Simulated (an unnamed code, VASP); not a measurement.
# Two plane-wave programs on Lu2N

```
Lu N
1.0
     0.00000    4.76126   -4.76126
     4.76126    4.76126    0.00000
     4.76126    0.00000   -4.76126
Lu N
8 4
Cartesian
  1.1400 3.6213 -3.6213
  3.6213 1.1400 -3.6213
  3.5206 3.5206 -6.0019
  3.5206 6.0019 -3.5206
  6.0019 3.5206 -3.5206
  6.0019 6.0019 -6.0019
  3.6213 3.6213 -1.1400
  1.1400 1.1400 -1.1400
  5.9516 8.3322 -5.9516
  8.3322 5.9516 -5.9516
  8.3322 8.3322 -8.3322
  5.9516 5.9516 -8.3322
```

Alike in both runs: task single point; functional PBEsol; k mesh 4 × 4 × 4; occupations gaussian, width 0.05 eV; no spin polarisation.

|  | VASP | unnamed code |
| --- | --- | --- |
| version | VASP 6.6.1 | unnamed code |
| potentials or method | VASP PAW PBE potentials, release 64 (Lu, N) | scalar-relativistic, plane waves, PAW |
| plane-wave cutoff (eV) | 600 | 420 |
| valence electrons in the cell | 220 | 220 |

|  | VASP | unnamed code | unnamed code less VASP |
| --- | --- | --- | --- |
| gap on the k mesh at the Fermi level (eV) | none | none | - |
| pressure (GPa) | 0.5 | -0.1 | -0.60 |
| rms of the force components (eV/Å) | 0.026 | 0.001 | -0.0250 |

VASP's potentials were made for PBE, not for PBEsol. Atom by atom the forces differ by 0.027 eV/Å (rms over components). A gap of «none» marks a metal or a gap that the smearing closes. The functional is the same, so the differences come from potentials, cutoffs and numerics.

Spin-orbit coupling is off throughout.

Run times:

|  | VASP | unnamed code |
| --- | --- | --- |
| wall time | not given | 1 s |
| run on | 1 core | 8 threads |
| processor | virtual AMD Turin | AMD EPYC 9R45 (Zen 5) |
| launch command | `mpirun -np 1 vasp_std > vasp.out` | `dft run input.yaml --threads 8 --pin off --max-ram 14336MiB --backend cpu --events-out ev --progress --plain --runs-dir out` |

Each run was timed once on a shared host, so it is rough. A run may also have computed things that aren't shown. The unnamed code was a development build.
